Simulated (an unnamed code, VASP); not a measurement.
**NaCl: VASP beside the unnamed code**

```
Cl Na
1.0
     3.50219    0.00000    0.00000
     0.00000    3.50219    0.00000
     0.00000    0.00000    3.50219
Cl Na
1 1
Direct
  0.50000 0.50000 0.50000
  0.00000 0.00000 0.00000
```

Alike in both runs: task relaxation of cell and atoms; functional RPBE; dispersion D3(BJ); k mesh 8 × 8 × 8; occupations fermi-dirac, width 0.05 eV; no spin polarisation.

```csv
,VASP,unnamed code
version,VASP 6.6.1,unnamed code
potentials or method,"VASP PAW PBE potentials, release 64 (Cl, Na_pv), cutoff 600 eV","all-electron LAPW, scalar-relativistic"
```

VASP gave:

- relaxed volume (Å³/atom): 16.12
- relaxed cell length with the largest relative difference (Å): 3.183

Task: Estimate the unnamed code's values.

Result: Relaxed volume (Å³/atom): 16.08; relaxed cell length with the largest relative difference (Å): 3.180.

VASP's potentials were made for PBE, not for RPBE. The unnamed code ran all-electron here, and VASP with PAW potentials.

Noted on VASP's run: the volume moved by over 15 %. Noted on the unnamed code's run: the volume moved by over 15 %.

How long it took:

|  | VASP | unnamed code |
| --- | --- | --- |
| wall time | not given | 11 s |
| run on | 1 core | 1 thread |
| processor | Intel Xeon 8259CL | Intel Xeon Platinum 8488C (Sapphire Rapids) |
| launch command | `mpirun -np 1 vasp_std > vasp.out` | `dft run input.yaml --threads 1 --pin off --max-ram 3072MiB --backend cpu --events-out ev --progress --plain --runs-dir out` |

Each time is that of a single run on a host shared with other jobs, which can slow it. The unnamed code's time covers its whole relaxation, of 6 steps. The unnamed code was a development build. These times show the scale of the cost.
